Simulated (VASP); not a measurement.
Input of a VASP 6.6.1 run:

The input INCAR:

```
SYSTEM = Si2Mo
ALGO = Normal ; EDIFF = 1E-7
ENCUT = 520 ; GGA = PE
ISIF = 2 ; ISMEAR = 1
LASPH = .TRUE. ; LCHARG = .FALSE.
LREAL = Auto ; LUSENCCL = .FALSE.
LWAVE = .FALSE. ; NBANDS = 231
NELM = 100 ; PREC = Accurate
SIGMA = 0.1
```

The input KPOINTS:

```
k-points
0
G
  2 2 2
  0 0 0
```

The input POSCAR:

```
Si2Mo
1.0
    9.6508102916      0.0000000000      0.0000000000
    0.0000000000      9.6508102916      0.0000000000
   -3.2169367639     -3.2169367639      7.8733419758
Si Mo
36 18
Direct
    0.2216420938      0.2216420938      0.1649262815
    0.1116912395      0.1116912395      0.3350737185
    0.2216420938      0.2216420938      0.6649262815
    0.1116912395      0.1116912395      0.8350737185
    0.2216420938      0.5549754272      0.1649262815
    0.1116912395      0.4450245728      0.3350737185
    0.2216420938      0.5549754272      0.6649262815
    0.1116912395      0.4450245728      0.8350737185
    0.2216420938      0.8883087605      0.1649262815
    0.1116912395      0.7783579062      0.3350737185
    0.2216420938      0.8883087605      0.6649262815
    0.1116912395      0.7783579062      0.8350737185
    0.5549754272      0.2216420938      0.1649262815
    0.4450245728      0.1116912395      0.3350737185
    0.5549754272      0.2216420938      0.6649262815
    0.4450245728      0.1116912395      0.8350737185
    0.5549754272      0.5549754272      0.1649262815
    0.4450245728      0.4450245728      0.3350737185
    0.5549754272      0.5549754272      0.6649262815
    0.4450245728      0.4450245728      0.8350737185
    0.5549754272      0.8883087605      0.1649262815
    0.4450245728      0.7783579062      0.3350737185
    0.5549754272      0.8883087605      0.6649262815
    0.4450245728      0.7783579062      0.8350737185
    0.8883087605      0.2216420938      0.1649262815
    0.7783579062      0.1116912395      0.3350737185
    0.8883087605      0.2216420938      0.6649262815
    0.7783579062      0.1116912395      0.8350737185
    0.8883087605      0.5549754272      0.1649262815
    0.7783579062      0.4450245728      0.3350737185
    0.8883087605      0.5549754272      0.6649262815
    0.7783579062      0.4450245728      0.8350737185
    0.8883087605      0.8883087605      0.1649262815
    0.7783579062      0.7783579062      0.3350737185
    0.8883087605      0.8883087605      0.6649262815
    0.7783579062      0.7783579062      0.8350737185
    0.0000000000      0.0000000000      0.0000000000
    0.0000000000      0.0000000000      0.5000000000
    0.0000000000      0.3333333333      0.0000000000
    0.0000000000      0.3333333333      0.5000000000
    0.0000000000      0.6666666667      0.0000000000
    0.0000000000      0.6666666667      0.5000000000
    0.3333333333      0.0000000000      0.0000000000
    0.3333333333      0.0000000000      0.5000000000
    0.3333333333      0.3333333333      0.0000000000
    0.3333333333      0.3333333333      0.5000000000
    0.3333333333      0.6666666667      0.0000000000
    0.3333333333      0.6666666667      0.5000000000
    0.6666666667      0.0000000000      0.0000000000
    0.6666666667      0.0000000000      0.5000000000
    0.6666666667      0.3333333333      0.0000000000
    0.6666666667      0.3333333333      0.5000000000
    0.6666666667      0.6666666667      0.0000000000
    0.6666666667      0.6666666667      0.5000000000
```

Potentials or basis: VASP PAW PBE potentials, release 64 (Si, Mo_sv).

Command:

```console
$ cat potpaw_PBE.64/Si/POTCAR potpaw_PBE.64/Mo_sv/POTCAR > POTCAR
$ mpirun -np 1 vasp_std > vasp.out
```

(1) Estimate the largest force.

(2) What does it give for the band gap on the k mesh?

Answers

(1) 0.033 eV/Å.

(2) zero (bands 198 and 199 overlap by 0.53 eV).

Caveat: the k points lie up to 0.40 Å⁻¹ apart, too coarse for converged energies and pressures of a metal.

Timing: the PBE single point behind this (54 atoms in its input) took 3.4 min of wall time on one NVIDIA H100 GPU, with one MPI rank of AMD EPYC 7R13 (Zen 3). The host and GPU were shared with other jobs, which can slow a run.
